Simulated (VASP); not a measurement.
# TiH5 (P-6m2) in VASP: single point with PBE

Aim: the single point of TiH5 with PBE.

Program: VASP 6.6.1. These are calculated values, not measurements. Logs are shortened: lines on timing, memory, paths and dates and some standing lists are left out, and cuts for length are marked.

## 1. The cell of the first run

It takes space group P-6m2 (No. 187, hexagonal). The conventional cell has a = 2.785 Å, b = 2.785 Å, c = 7.559 Å, α = 90.00°, β = 90.00°, γ = 120.00°. Ti (site symmetry -6m2) has 6 H at 1.97 Å within 2.6 Å. Within 2.8 Å of H (site symmetry 3m) lie 3 Ti at 1.97 Å and 11 H at 2.29 to 2.78 Å. Within 1.1 Å of H (site symmetry 3m) lie 1 H at 0.79 Å. H (site symmetry -6m2) has 6 H at 1.66 Å within 2.2 Å.

The cell was generated, and may not be a known phase.

## 2. Single point, PBE

INCAR

```
SYSTEM = TiH5
ALGO = Normal
EDIFF = 1E-6
ENCUT = 500
GGA = PE
GGA_COMPAT = .FALSE.
ISIF = 2
ISMEAR = 0
LASPH = .TRUE.
LCHARG = .FALSE.
LREAL = .FALSE.
LWAVE = .FALSE.
NBANDS = 18
NELM = 120
PREC = Accurate
SIGMA = 0.1
```

KPOINTS

```
k-points
0
G
  18 18 6
  0 0 0
```

POSCAR

```
TiH5
1.0
    2.7847948780      0.0000000000      0.0000000000
   -1.3923974390      2.4117031087      0.0000000000
    0.0000000000      0.0000000000      7.5587213880
Ti H
1 5
Direct
    0.6666666667      0.3333333333      0.0000000000
    0.0000000000      0.0000000000      0.8485498646
    0.6666666667      0.3333333333      0.5525833236
    0.0000000000      0.0000000000      0.5000000000
    0.6666666667      0.3333333333      0.4474166764
    0.0000000000      0.0000000000      0.1514501354
```

Potentials or basis: VASP PAW PBE potentials, release 64 (Ti_sv, H).

On the command line:

```sh
cat potpaw_PBE.64/Ti_sv/POTCAR potpaw_PBE.64/H/POTCAR > POTCAR
mpirun -np 1 vasp_std > vasp.out
```

OUTCAR:

```text
SYSTEM = TiH5
   EDIFF = 1E-6
   ENCUT = 500
   GGA = PE
   ISIF = 2
   ISMEAR = 0
   LASPH = .TRUE.
   LREAL = .FALSE.
   NELM = 120
   PREC = Accurate

 ion  position               nearest neighbor table
   1  0.667  0.333  0.000-
   2  0.000  0.000  0.849-
   3  0.667  0.333  0.553-   5 0.79
   4  0.000  0.000  0.500-
   5  0.667  0.333  0.447-   3 0.79
   6  0.000  0.000  0.151-

  LATTYP: Found a hexagonal cell.
 ALAT       =     2.7847948780
 C/A-ratio  =     2.7142829972

  Lattice vectors:

 A1 = (   2.7847948780,   0.0000000000,   0.0000000000)
 A2 = (  -1.3923974390,   2.4117031087,   0.0000000000)
 A3 = (   0.0000000000,   0.0000000000,   7.5587213880)

Analysis of symmetry for initial positions (statically):
=====================================================================
 Subroutine PRICEL returns:
 Original cell was already a primitive cell.

 Routine SETGRP: Setting up the symmetry group for a
 hexagonal supercell.

 Subroutine GETGRP returns: Found 12 space group operations
 (whereof 12 operations were pure point group operations)
 out of a pool of 24 trial point group operations.

The static configuration has the point symmetry D_3h.

Analysis of symmetry for dynamics (positions and initial velocities):
=====================================================================
 Subroutine PRICEL returns:
 Original cell was already a primitive cell.

 Routine SETGRP: Setting up the symmetry group for a
 hexagonal supercell.

 Subroutine GETGRP returns: Found 12 space group operations
 (whereof 12 operations were pure point group operations)
 out of a pool of 24 trial point group operations.

The dynamic configuration has the point symmetry D_3h.

 Subroutine INISYM returns: Found 12 space group operations
 (whereof 12 operations are pure point group operations),
 and found     1 'primitive' translations

----------------------------------------------------------------------------------------

                                     Primitive cell

  volume of cell :      50.7651

  direct lattice vectors                    reciprocal lattice vectors
     2.784794878  0.000000000  0.000000000     0.359092875  0.207322368  0.000000000
    -1.392397439  2.411703109  0.000000000     0.000000000  0.414644736  0.000000000
     0.000000000  0.000000000  7.558721388     0.000000000  0.000000000  0.132297508

  length of vectors
     2.784794878  2.784794878  7.558721388     0.414644736  0.414644736  0.132297508

  position of ions in fractional coordinates (direct lattice)
     0.666666667  0.333333333  0.000000000
     0.000000000  0.000000000  0.848549865
     0.666666667  0.333333333  0.552583324
     0.000000000  0.000000000  0.500000000
     0.666666667  0.333333333  0.447416676
     0.000000000  0.000000000  0.151450135

  ion indices of the primitive-cell ions
   primitive index   ion index
                 1           1
                 2           2
                 3           3
                 4           4
                 5           5
                 6           6

----------------------------------------------------------------------------------------

 KPOINTS: k-points

Automatic generation of k-mesh.
 Grid dimensions read from file:
 generate k-points for:   18   18    6

 Generating k-lattice:

  Cartesian coordinates                     Fractional coordinates (reciprocal lattice)
     0.019949604  0.011517909  0.000000000     0.055555556  0.000000000  0.000000000
     0.000000000  0.023035819  0.000000000     0.000000000  0.055555556  0.000000000
     0.000000000  0.000000000  0.022049585     0.000000000  0.000000000  0.166666667

  Length of vectors
     0.023035819  0.023035819  0.022049585

  Shift w.r.t. Gamma in fractional coordinates (k-lattice)
     0.000000000  0.000000000  0.000000000

 Subroutine IBZKPT returns following result:
 ===========================================

 Found    148 irreducible k-points:

 Following reciprocal coordinates:
            Coordinates               Weight
  0.000000  0.000000  0.000000      1.000000
  0.055556  0.000000  0.000000      6.000000
  0.111111  0.000000  0.000000      6.000000
  0.166667 -0.000000  0.000000      6.000000
  0.222222  0.000000  0.000000      6.000000
  0.277778 -0.000000  0.000000      6.000000
[... 16 lines left out ...]
  0.333333  0.111111  0.000000     12.000000
  0.388889  0.111111  0.000000     12.000000
 [... further k-points ...]
   k-points           NKPTS =    148   k-points in BZ     NKDIM =    148   number of bands    NBANDS=     18
   number of dos      NEDOS =    301   number of ions     NIONS =      6
   total plane-waves  NPLWV =  22400
   dimension x,y,z NGX =    20 NGY =   20 NGZ =   56
   dimension x,y,z NGXF=    40 NGYF=   40 NGZF=  112
   ions per type =               1   5
   NGX,Y,Z   is equivalent  to a cutoff of  11.94, 11.94, 12.32 a.u.
   NGXF,Y,Z  is equivalent  to a cutoff of  23.88, 23.88, 24.63 a.u.
 SYSTEM =  TiH5
   PREC   = accura    normal or accurate (medium, high low for compatibility)
   ISTART =      0    job   : 0-new  1-cont  2-samecut
   ICHARG =      2    charge: 1-file 2-atom 10-const
   ISPIN  =      1    spin polarized calculation?
   LNONCOLLINEAR =      F non collinear calculations
   LSORBIT =      F    spin-orbit coupling
   LASPH  =      T    aspherical Exc in radial PAW
   ENCUT  =  500.0 eV  36.75 Ry    6.06 a.u.   5.08  5.08 13.78*2*pi/ulx,y,z
   NELM   =    120;   NELMIN=  2; NELMDL= -5     # of ELM steps
   EDIFF  = 0.1E-05   stopping-criterion for ELM
   LREAL  =      F    real-space projection
   EDIFFG = 0.1E-04   stopping-criterion for IOM
   NSW    =      0    number of steps for IOM
   IBRION =     -1    ionic relax: 0-MD 1-quasi-New 2-CG
   NFREE  =      0    steps in history (QN), initial steepest desc. (CG)
   ISIF   =      2    stress and relaxation
   ISYM   =      2    0-nonsym 1-usesym 2-fastsym
   POTIM  = 0.5000    time-step for ionic-motion
   TEBEG  =    0.0;   TEEND  =   0.0 temperature during run
   PSTRESS=    0.0 pullay stress
   NELECT =      17.0000    total number of electrons
   NUPDOWN=      -1.0000    fix difference up-down
   EMIN   =  10.00;   EMAX   =-10.00  energy-range for DOS
   EFERMI =   0.00;   METHOD = LEGACY
   ISMEAR =     0;   SIGMA  =   0.10  broadening in eV -4-tet -1-fermi 0-gaus
   EFERMI_NEDOS =   21; number of points for ismear=-14 and -15
   IALGO  =     38    algorithm
   IMIX   =      4    mixing-type and parameters
     AMIX     =   0.40;   BMIX     =  1.00
     AMIX_MAG =   1.60;   BMIX_MAG =  1.00
  volume/ion in A,a.u.               =       8.46        57.10
  Fermi-wavevector in a.u.,A,eV,Ry     =   1.136849  2.148333 17.584510  1.292425
  Thomas-Fermi vector in A             =   2.273554
   LORBIT       =      0    0 simple, 1 ext, 2 COOP (PROOUT), +10 PAW based schemes
   GGA     = PE    functional components
   LHFCALC =     F    Hartree Fock is set to
   AEXX    =    0.0000 exact exchange contribution
   IVDW    =     0    specifies the selected vdW correction
   LEPSILON=     F    determine dielectric tensor
   LRPA    =     F    only Hartree local field effects (RPA)
 non-spin polarized calculation
 Gauss-broadening in eV      SIGMA  =   0.10
  energy-cutoff  :      500.00
  volume of cell :       50.77
 maximum number of plane-waves:      1305
   NGX = 11   NGY = 11   NGZ = 27

 number of electron      16.9999993 magnetization

 Free energy of the ion-electron system (eV)
  ---------------------------------------------------
  ext. energy  EPLUGINS =         0.00000000
  ---------------------------------------------------
  free energy    TOTEN  =       -22.14761930 eV

  energy without entropy =      -22.13831331  energy(sigma->0) =      -22.14296630

 E-fermi :   1.8740     XC(G=0):  -8.6980

 val. band max:        1.8732863018   @ k =   0.3333   0.3333   0.1667
 cond. band min:       1.8755181009   @ k =   0.3333   0.3333   0.3333
 fundamental gap:      0.0022317991
 Fermi energy:         1.8739985744

 k-point     1 :       0.0000    0.0000    0.0000
  band No.  band energies     occupation
      1     -55.1543      2.00000
      2     -31.7000      2.00000
      3     -30.8302      2.00000
      4     -30.8302      2.00000
      5      -8.4486      2.00000
      6      -5.5529      2.00000
[... 10 lines left out ...]
     17      16.2494      0.00000
     18      18.9114      0.00000

 k-point     2 :       0.0556    0.0000    0.0000
  band No.  band energies     occupation
      1     -55.1503      2.00000
      2     -31.6960      2.00000
      3     -30.8543      2.00000
      4     -30.8354      2.00000
      5      -8.3862      2.00000
      6      -5.4711      2.00000
[... 10 lines left out ...]
     17      16.1294      0.00000
     18      18.4937      0.00000

 k-point     3 :       0.1111    0.0000    0.0000
  band No.  band energies     occupation
      1     -55.1389      2.00000
      2     -31.6846      2.00000
      3     -30.9233      2.00000
      4     -30.8505      2.00000
      5      -8.2018      2.00000
      6      -5.2333      2.00000
[... 10 lines left out ...]
     17      15.5969      0.00000
     18      17.9220      0.00000

 k-point     4 :       0.1667   -0.0000    0.0000
  band No.  band energies     occupation
      1     -55.1212      2.00000
      2     -31.6669      2.00000
      3     -31.0281      2.00000
      4     -30.8736      2.00000
      5      -7.9000      2.00000
      6      -4.8604      2.00000
[... 375 lines left out ...]
      4     -31.0053      2.00000
      5      -6.2903      2.00000
      6      -3.2372      2.00000
[... 10 lines left out ...]
     17      11.5637      0.00000
     18      12.7843      0.00000

 k-point    23 :       0.3333    0.1111    0.0000
  band No.  band energies     occupation
      1     -55.0315      2.00000
      2     -31.5777      2.00000
      3     -31.4936      2.00000
      4     -31.0348      2.00000
      5      -5.7550      2.00000
      6      -2.8783      2.00000
[... 10 lines left out ...]
     17      10.9419      0.00000
     18      12.4337      0.00000

 k-point    24 :       0.3889    0.1111    0.0000
  band No.  band energies     occupation
      1     -55.0204      2.00000
      2     -31.5667      2.00000
      3     -31.5492      2.00000
      4     -31.0539      2.00000
      5      -5.3315      2.00000
      6      -2.6697      2.00000
[... 10 lines left out ...]
     17      10.5818      0.00000
     18      12.3838      0.00000

 [... further k-points ...]

------------------------ aborting loop because EDIFF is reached ----------------------------------------

  FORCE on cell =-STRESS in cart. coord.  units (eV):
  Direction    XX          YY          ZZ          XY          YZ          ZX
  --------------------------------------------------------------------------------------
  -------------------------------------------------------------------------------------
  Total       -0.1001111     -0.1001111     -0.0773189      0.0000000     -0.0000000      0.0000000
  in kB       -3.1595650     -3.1595650     -2.4402297      0.0000000     -0.0000000      0.0000000
  external PRESSURE =      -2.9197866 kB  Pullay stress =       0.0000000 kB

 VOLUME and BASIS-vectors are now :
 -----------------------------------------------------------------------------
  energy-cutoff  :      500.00
  volume of cell :       50.77
      direct lattice vectors                 reciprocal lattice vectors
     2.784794878  0.000000000  0.000000000     0.359092875  0.207322368  0.000000000
    -1.392397439  2.411703109  0.000000000     0.000000000  0.414644736  0.000000000
     0.000000000  0.000000000  7.558721388     0.000000000  0.000000000  0.132297508

 POSITION                                       TOTAL-FORCE (eV/Angst)
 -----------------------------------------------------------------------------------
      1.39240      0.80390      0.00000        -0.000000     -0.000000      0.000000
      0.00000      0.00000      6.41395         0.000000     -0.000000     -0.010443
      1.39240      0.80390      4.17682         0.000000      0.000000     -0.001545
      0.00000      0.00000      3.77936         0.000000     -0.000000      0.000000
      1.39240      0.80390      3.38190         0.000000      0.000000      0.001545
      0.00000      0.00000      1.14477         0.000000      0.000000      0.010443
 -----------------------------------------------------------------------------------
    total drift:                               -0.000001      0.000000      0.000000

  FREE ENERGIE OF THE ION-ELECTRON SYSTEM (eV)
  ---------------------------------------------------
  free  energy   TOTEN  =       -22.1476193013 eV

  energy  without entropy=      -22.1383133055  energy(sigma->0) =      -22.14296630
```

Run time: 2.7 min. Hardware: 1 thread of Intel Xeon 8481C, shared host; peak memory 0.24 GiB.

Results:

| Quantity | Value |
| --- | --- |
| Free energy | -22.1476 eV |
| Pressure | -0.3 GPa |
| Largest force | 0.010 eV/Å |
| Band gap on the k mesh | zero (an odd number of electrons rules out a gap without spin polarisation) |

Forces in eV/Å, atoms in the order of the input:
```
Ti   0.000  0.000  0.000
H    0.000  0.000 -0.010
H    0.000  0.000 -0.002
H    0.000  0.000  0.000
H    0.000  0.000  0.002
H    0.000  0.000  0.010
```

Caveat: an odd number of electrons without spin polarisation forces a metal; a magnetic or distorted state may lie lower.
